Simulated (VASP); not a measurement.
# V2N3 (P-3m1) in VASP: further runs

Runs on V2N3. Level: PBEsol. Tasks: relaxation of shape and atoms at fixed volume.

Everything below comes from runs of VASP 6.6.1. Logs are shortened: lines on timing, memory, paths and dates and some standing lists are left out, and cuts for length are marked.

## (1) The cell of the first run

Symmetry: P-3m1, No. 164, trigonal system. Conventional cell: a = 2.648 Å, b = 2.648 Å, c = 6.011 Å, α = 90.00°, β = 90.00°, γ = 120.00°. Within 2.7 Å of V (site symmetry 3m) lie 6 N at 1.93 to 1.94 Å and 6 V at 2.65 Å. N (site symmetry -3m) has 6 V at 1.94 Å and 8 N at 2.36 to 2.65 Å within 2.7 Å. N (site symmetry 3m) has 1 N at 1.29 Å within 1.7 Å.

## (2) Relaxation of shape and atoms at fixed volume, PBEsol (7.30 Å³/atom)

File INCAR:

```
SYSTEM = V2N3
PREC = Accurate
ENCUT = 600
EDIFF = 1E-6
ISMEAR = 0
SIGMA = 0.1
LREAL = .False.
LASPH = .True.
NELM = 60
ALGO = Normal
ISIF = 4
LWAVE = .False.
LCHARG = .False.
GGA = PS
IBRION = 2
NSW = 50
EDIFFG = -0.01
```

File KPOINTS:

```
regular mesh
0
Gamma
  12 12 6
  0 0 0
```

File POSCAR:

```
V2N3
1.0
    2.6475001646      0.0000000000      0.0000000000
   -1.3237500823      2.2928023991      0.0000000000
    0.0000000000      0.0000000000      6.0113211838
V N
2 3
Direct
    0.6666666667      0.3333333333      0.3023713711
    0.3333333333      0.6666666667      0.6976286289
    0.0000000000      0.0000000000      0.5000000000
    0.0000000000      0.0000000000      0.1075754711
    0.0000000000      0.0000000000      0.8924245289
```

Potentials or basis: VASP PAW PBE potentials, release 64 (V_sv, N).

The run is started by

```
$ cat potpaw_PBE.64/V_sv/POTCAR potpaw_PBE.64/N/POTCAR > POTCAR
$ mpirun -np 1 vasp_std > vasp.out
```

OUTCAR:

```text
SYSTEM = V2N3
   PREC = Accurate
   ENCUT = 600
   EDIFF = 1E-6
   ISMEAR = 0
   LREAL = .False.
   LASPH = .True.
   NELM = 60
   ISIF = 4
   GGA = PS
   IBRION = 2
   NSW = 50
   EDIFFG = -0.01

 ion  position               nearest neighbor table
   1  0.667  0.333  0.302-   4 1.93   4 1.93   4 1.93   3 1.94   3 1.94   3 1.94   2 2.83   2 2.83
                             2 2.83
   2  0.333  0.667  0.698-   5 1.93   5 1.93   5 1.93   3 1.94   3 1.94   3 1.94   1 2.83   1 2.83
                             1 2.83
   3  0.000  0.000  0.500-   1 1.94   2 1.94   1 1.94   2 1.94   1 1.94   2 1.94
   4  0.000  0.000  0.108-   5 1.29   1 1.93   1 1.93   1 1.93
   5  0.000  0.000  0.892-   4 1.29   2 1.93   2 1.93   2 1.93

  LATTYP: Found a hexagonal cell.
 ALAT       =     2.6475001646
 C/A-ratio  =     2.2705649896

  Lattice vectors:

 A1 = (   2.6475001646,   0.0000000000,   0.0000000000)
 A2 = (  -1.3237500823,   2.2928023991,   0.0000000000)
 A3 = (   0.0000000000,   0.0000000000,   6.0113211838)

Analysis of symmetry for initial positions (statically):
=====================================================================
 Subroutine PRICEL returns:
 Original cell was already a primitive cell.

 Routine SETGRP: Setting up the symmetry group for a
 hexagonal supercell.

 Subroutine GETGRP returns: Found 12 space group operations
 (whereof 12 operations were pure point group operations)
 out of a pool of 24 trial point group operations.

The static configuration has the point symmetry D_3d.

Analysis of symmetry for dynamics (positions and initial velocities):
=====================================================================
 Subroutine PRICEL returns:
 Original cell was already a primitive cell.

 Routine SETGRP: Setting up the symmetry group for a
 hexagonal supercell.

 Subroutine GETGRP returns: Found 12 space group operations
 (whereof 12 operations were pure point group operations)
 out of a pool of 24 trial point group operations.

The dynamic configuration has the point symmetry D_3d.

 Subroutine INISYM returns: Found 12 space group operations
 (whereof 12 operations are pure point group operations),
 and found     1 'primitive' translations

----------------------------------------------------------------------------------------

                                     Primitive cell

  volume of cell :      36.4899

  direct lattice vectors                    reciprocal lattice vectors
     2.647500165  0.000000000  0.000000000     0.377714802  0.218073743  0.000000000
    -1.323750082  2.292802399  0.000000000     0.000000000  0.436147485  0.000000000
     0.000000000  0.000000000  6.011321184     0.000000000  0.000000000  0.166352782

  length of vectors
     2.647500165  2.647500165  6.011321184     0.436147485  0.436147485  0.166352782

  position of ions in fractional coordinates (direct lattice)
     0.666666667  0.333333333  0.302371371
     0.333333333  0.666666667  0.697628629
     0.000000000  0.000000000  0.500000000
     0.000000000  0.000000000  0.107575471
     0.000000000  0.000000000  0.892424529

  ion indices of the primitive-cell ions
   primitive index   ion index
                 1           1
                 2           2
                 3           3
                 4           4
                 5           5

----------------------------------------------------------------------------------------

 KPOINTS: regular mesh

Automatic generation of k-mesh.
 Grid dimensions read from file:
 generate k-points for:   12   12    6

 Generating k-lattice:

  Cartesian coordinates                     Fractional coordinates (reciprocal lattice)
     0.031476233  0.018172812  0.000000000     0.083333333  0.000000000  0.000000000
     0.000000000  0.036345624  0.000000000     0.000000000  0.083333333  0.000000000
     0.000000000  0.000000000  0.027725464     0.000000000  0.000000000  0.166666667

  Length of vectors
     0.036345624  0.036345624  0.027725464

  Shift w.r.t. Gamma in fractional coordinates (k-lattice)
     0.000000000  0.000000000  0.000000000

 Subroutine IBZKPT returns following result:
 ===========================================

 Found    100 irreducible k-points:

 Following reciprocal coordinates:
            Coordinates               Weight
  0.000000  0.000000  0.000000      1.000000
  0.083333  0.000000  0.000000      6.000000
  0.166667  0.000000  0.000000      6.000000
  0.250000  0.000000  0.000000      6.000000
  0.333333  0.000000  0.000000      6.000000
  0.416667  0.000000  0.000000      6.000000
[... 16 lines left out ...]
  0.166667  0.000000  0.166667      6.000000
  0.000000  0.166667  0.166667      6.000000
 [... further k-points ...]
   k-points           NKPTS =    100   k-points in BZ     NKDIM =    100   number of bands    NBANDS=     24
   number of dos      NEDOS =    301   number of ions     NIONS =      5
   total plane-waves  NPLWV =  27648
   dimension x,y,z NGX =    24 NGY =   24 NGZ =   48
   dimension x,y,z NGXF=    48 NGYF=   48 NGZF=   96
   ions per type =               2   3
   NGX,Y,Z   is equivalent  to a cutoff of  15.07, 15.07, 13.27 a.u.
   NGXF,Y,Z  is equivalent  to a cutoff of  30.14, 30.14, 26.55 a.u.
 SYSTEM =  V2N3
   PREC   = accura    normal or accurate (medium, high low for compatibility)
   ISTART =      0    job   : 0-new  1-cont  2-samecut
   ICHARG =      2    charge: 1-file 2-atom 10-const
   ISPIN  =      1    spin polarized calculation?
   LNONCOLLINEAR =      F non collinear calculations
   LSORBIT =      F    spin-orbit coupling
   LASPH  =      T    aspherical Exc in radial PAW
   ENCUT  =  600.0 eV  44.10 Ry    6.64 a.u.   5.29  5.29 12.01*2*pi/ulx,y,z
   NELM   =     60;   NELMIN=  2; NELMDL= -5     # of ELM steps
   EDIFF  = 0.1E-05   stopping-criterion for ELM
   LREAL  =      F    real-space projection
   EDIFFG = -.1E-01   stopping-criterion for IOM
   NSW    =     50    number of steps for IOM
   IBRION =      2    ionic relax: 0-MD 1-quasi-New 2-CG
   NFREE  =      1    steps in history (QN), initial steepest desc. (CG)
   ISIF   =      4    stress and relaxation
   ISYM   =      2    0-nonsym 1-usesym 2-fastsym
   POTIM  = 0.5000    time-step for ionic-motion
   TEBEG  =    0.0;   TEEND  =   0.0 temperature during run
   PSTRESS=    0.0 pullay stress
   NELECT =      41.0000    total number of electrons
   NUPDOWN=      -1.0000    fix difference up-down
   EMIN   =  10.00;   EMAX   =-10.00  energy-range for DOS
   EFERMI =   0.00;   METHOD = LEGACY
   ISMEAR =     0;   SIGMA  =   0.10  broadening in eV -4-tet -1-fermi 0-gaus
   EFERMI_NEDOS =   21; number of points for ismear=-14 and -15
   IALGO  =     38    algorithm
   IMIX   =      4    mixing-type and parameters
     AMIX     =   0.40;   BMIX     =  1.00
     AMIX_MAG =   1.60;   BMIX_MAG =  1.00
  volume/ion in A,a.u.               =       7.30        49.25
  Fermi-wavevector in a.u.,A,eV,Ry     =   1.701944  3.216208 39.410817  2.896613
  Thomas-Fermi vector in A             =   2.781804
   LORBIT       =      0    0 simple, 1 ext, 2 COOP (PROOUT), +10 PAW based schemes
   GGA     = PS    functional components
   LHFCALC =     F    Hartree Fock is set to
   AEXX    =    0.0000 exact exchange contribution
   IVDW    =     0    specifies the selected vdW correction
   LEPSILON=     F    determine dielectric tensor
   LRPA    =     F    only Hartree local field effects (RPA)
 conjugate gradient relaxation of ions
 non-spin polarized calculation
 Gauss-broadening in eV      SIGMA  =   0.10
  energy-cutoff  :      600.00
  volume of cell :       36.49
 maximum number of plane-waves:      1234
 NGX is ok and might be reduce to    24
   NGX = 11   NGY = 11   NGZ = 25

--------------------------------------- Ionic step        1  -------------------------------------------

 number of electron      40.9999992 magnetization

 Free energy of the ion-electron system (eV)
  ---------------------------------------------------
  ext. energy  EPLUGINS =         0.00000000
  ---------------------------------------------------
  free energy    TOTEN  =       -49.11603020 eV

  energy without entropy =      -49.10898136  energy(sigma->0) =      -49.11250578

------------------------ aborting loop because EDIFF is reached ----------------------------------------

  FORCE on cell =-STRESS in cart. coord.  units (eV):
  Direction    XX          YY          ZZ          XY          YZ          ZX
  --------------------------------------------------------------------------------------
  -------------------------------------------------------------------------------------
  Total       12.1422588     12.1422588     13.7496455      0.0000000      0.0000000     -0.0000000
  in kB      533.1353910    533.1353910    603.7116115      0.0000000      0.0000000     -0.0000000
  external PRESSURE =     556.6607978 kB  Pullay stress =       0.0000000 kB
[... 297 lines left out ...]
  energy  without entropy=      -49.1129147609  energy(sigma->0) =      -49.11648979

--------------------------------------- Ionic step        9  -------------------------------------------

 number of electron      40.9999990 magnetization

 Free energy of the ion-electron system (eV)
  ---------------------------------------------------
  ext. energy  EPLUGINS =         0.00000000
  ---------------------------------------------------
  free energy    TOTEN  =       -49.12007839 eV

  energy without entropy =      -49.11294728  energy(sigma->0) =      -49.11651284

 E-fermi :  12.1239     XC(G=0): -14.3644

 val. band max:       12.0952232299   @ k =   0.0833   0.0000   0.3333
 cond. band min:      12.1305914875   @ k =  -0.0833   0.4167   0.3333
 fundamental gap:      0.0353682575
 Fermi energy:        12.1239410422

 k-point     1 :       0.0000    0.0000    0.0000
  band No.  band energies     occupation
      1     -52.1449      2.00000
      2     -52.0825      2.00000
      3     -26.4073      2.00000
      4     -25.9444      2.00000
      5     -25.7443      2.00000
      6     -25.7443      2.00000
[... 637 lines left out ...]
     23      14.1708      0.00000
     24      14.3987      0.00000

 [... further k-points ...]

------------------------ aborting loop because EDIFF is reached ----------------------------------------

  FORCE on cell =-STRESS in cart. coord.  units (eV):
  Direction    XX          YY          ZZ          XY          YZ          ZX
  --------------------------------------------------------------------------------------
  -------------------------------------------------------------------------------------
  Total       12.4678488     12.4678488     12.4743676      0.0000000      0.0000000      0.0000000
  in kB      547.4312097    547.4312097    547.7174344      0.0000000      0.0000000      0.0000000
  external PRESSURE =     547.5266179 kB  Pullay stress =       0.0000000 kB
[... 20 lines left out ...]
  FREE ENERGIE OF THE ION-ELECTRON SYSTEM (eV)
  ---------------------------------------------------
  free  energy   TOTEN  =       -49.1200783855 eV

  energy  without entropy=      -49.1129472847  energy(sigma->0) =      -49.11651284

 reached required accuracy - stopping structural energy minimisation
```

Wall time 9.3 min (1 thread of Intel Xeon 8259CL, shared host); peak memory 0.24 GiB.

Results:

* Free energy: -49.1201 eV
* Energy gained by relaxing: 0.8 meV/atom
* Ionic steps: 9
* Pressure after relaxing: 54.8 GPa
* Band gap on the k mesh: zero (an odd number of electrons rules out a gap without spin polarisation)

Step by step:
| step | energy change (eV) | largest force (eV/Å) | pressure (GPa) | volume (Å³) |
| --- | --- | --- | --- | --- |
| 1 | 0.0000 | 0.2515 | 55.67 | 36.49 |
| 2 | 0.0195 | 1.2853 | 53.49 | 36.49 |
| 3 | -0.0029 | 0.1991 | 55.08 | 36.49 |
| 4 | -0.0027 | 0.1952 | 54.42 | 36.49 |
| 5 | -0.0040 | 0.0665 | 54.74 | 36.49 |
| 6 | -0.0040 | 0.0466 | 54.79 | 36.49 |
| 7 | -0.0040 | 0.0130 | 54.82 | 36.49 |
| 8 | -0.0040 | 0.0358 | 54.75 | 36.49 |
| 9 | -0.0040 | 0.0016 | 54.75 | 36.49 |

Final structure:
```yaml
crystal:
  lattice:
    - [2.64096, 0.00000, 0.00000]
    - [-1.32048, 2.28714, 0.00000]
    - [0.00000, 0.00000, 6.04113]
  atoms:
    - { symbol: V, position: [0.66667, 0.33333, 0.30237] }
    - { symbol: V, position: [0.33333, 0.66667, 0.69763] }
    - { symbol: N, position: [0.00000, 0.00000, 0.50000] }
    - { symbol: N, position: [0.00000, 0.00000, 0.10761] }
    - { symbol: N, position: [0.00000, 0.00000, 0.89239] }
```

Levels at points of the mesh, in eV from the Fermi level:
| k point | band 17 | band 18 | band 19 | band 20 | band 21 | band 22 | band 23 | band 24 |
| --- | --- | --- | --- | --- | --- | --- | --- | --- |
| (0.00, 0.00, 0.00) | -3.80 | -2.23 | -2.23 | -0.80 | 0.59 | 0.59 | 1.22 | 2.54 |
| (0.50, 0.00, 0.00) | -3.93 | -3.78 | -1.50 | -1.47 | 0.24 | 2.44 | 2.68 | 3.16 |
| (0.00, 0.00, 0.50) | -3.75 | -1.93 | -1.23 | -1.23 | 0.31 | 0.31 | 1.29 | 1.70 |
| (0.50, 0.00, 0.50) | -5.20 | -2.72 | -2.04 | -0.45 | 0.33 | 2.31 | 2.96 | 3.10 |

Caveat: the PAW data sets were made with another functional, which shifts forces and pressure a little; the run has no spin polarisation. With open d or f shells a metallic result of PBEsol can be an artefact of self-interaction; +U or a hybrid may open a gap.

## (3) Relaxation of shape and atoms at fixed volume, PBEsol (7.55 Å³/atom)

This run uses another cell than the first one, of 7.55 Å³/atom.

File INCAR:

```
PREC = Accurate
ENCUT = 600
EDIFF = 1E-6
ISMEAR = 0
SIGMA = 0.1
LREAL = False
LASPH = True
NELM = 100
ALGO = Normal
ISIF = 4
LWAVE = False
LCHARG = False
GGA = PS
IBRION = 2
NSW = 50
EDIFFG = -0.01
```

File KPOINTS:

```
Automatic mesh
0
Gamma
  12 12 6
```

File POSCAR:

```
V2N3
1.0
    2.6829191920      0.0000000000      0.0000000000
   -1.3414595960      2.3234761765      0.0000000000
    0.0000000000      0.0000000000      6.0532060894
V N
2 3
Direct
    0.6666666667      0.3333333333      0.3022848217
    0.3333333333      0.6666666667      0.6977151783
    0.0000000000      0.0000000000      0.5000000000
    0.0000000000      0.0000000000      0.1075804009
    0.0000000000      0.0000000000      0.8924195991
```

Potentials or basis: VASP PAW PBE potentials, release 64 (V_sv, N).

The run is started by

```
$ cat potpaw_PBE.64/V_sv/POTCAR potpaw_PBE.64/N/POTCAR > POTCAR
$ mpirun -np 1 vasp_std > vasp.out
```

It took 11 min on 1 thread of Intel Xeon 8259CL, shared host; peak memory 0.24 GiB.

The run converged. Its results:

```
Free energy               : -49.4812 eV
Energy gained by relaxing : 0.7 meV/atom
Ionic steps               : 9
Pressure after relaxing   : 37.8 GPa
Band gap on the k mesh    : zero (an odd number of electrons rules out a gap without spin polarisation)
```

Step by step:
```tsv
step	energy change (eV)	largest force (eV/Å)	pressure (GPa)	volume (Å³)
1	0.0000	0.2505	38.67	37.73
2	0.0164	1.1375	36.60	37.73
3	-0.0028	0.1687	38.05	37.73
4	-0.0028	0.1440	37.54	37.73
5	-0.0036	0.0535	37.78	37.73
6	-0.0036	0.0330	37.80	37.73
7	-0.0036	0.0103	37.83	37.73
8	-0.0036	0.0259	37.78	37.73
9	-0.0036	0.0018	37.78	37.73
```

Final structure:
```yaml
crystal:
  lattice:
    - [2.67671, 0.00000, 0.00000]
    - [-1.33836, 2.31810, 0.00000]
    - [0.00000, 0.00000, 6.08131]
  atoms:
    - { symbol: V, position: [0.66667, 0.33333, 0.30231] }
    - { symbol: V, position: [0.33333, 0.66667, 0.69769] }
    - { symbol: N, position: [0.00000, 0.00000, 0.50000] }
    - { symbol: N, position: [0.00000, 0.00000, 0.10767] }
    - { symbol: N, position: [0.00000, 0.00000, 0.89233] }
```

Levels at points of the mesh, in eV from the Fermi level:
```tsv
k point	band 18	band 19	band 20	band 21	band 22	band 23
(0.00, 0.00, 0.00)	-2.19	-2.19	-0.74	0.53	0.53	1.20
(0.50, 0.00, 0.00)	-3.69	-1.45	-1.44	0.24	2.28	2.51
(0.00, 0.00, 0.50)	-1.81	-1.23	-1.23	0.28	0.28	1.25
(0.50, 0.00, 0.50)	-2.62	-2.00	-0.50	0.32	2.16	2.78
```

Caveat: the PAW data sets were made with another functional, which shifts forces and pressure a little; the run has no spin polarisation. With open d or f shells a metallic result of PBEsol can be an artefact of self-interaction; +U or a hybrid may open a gap.
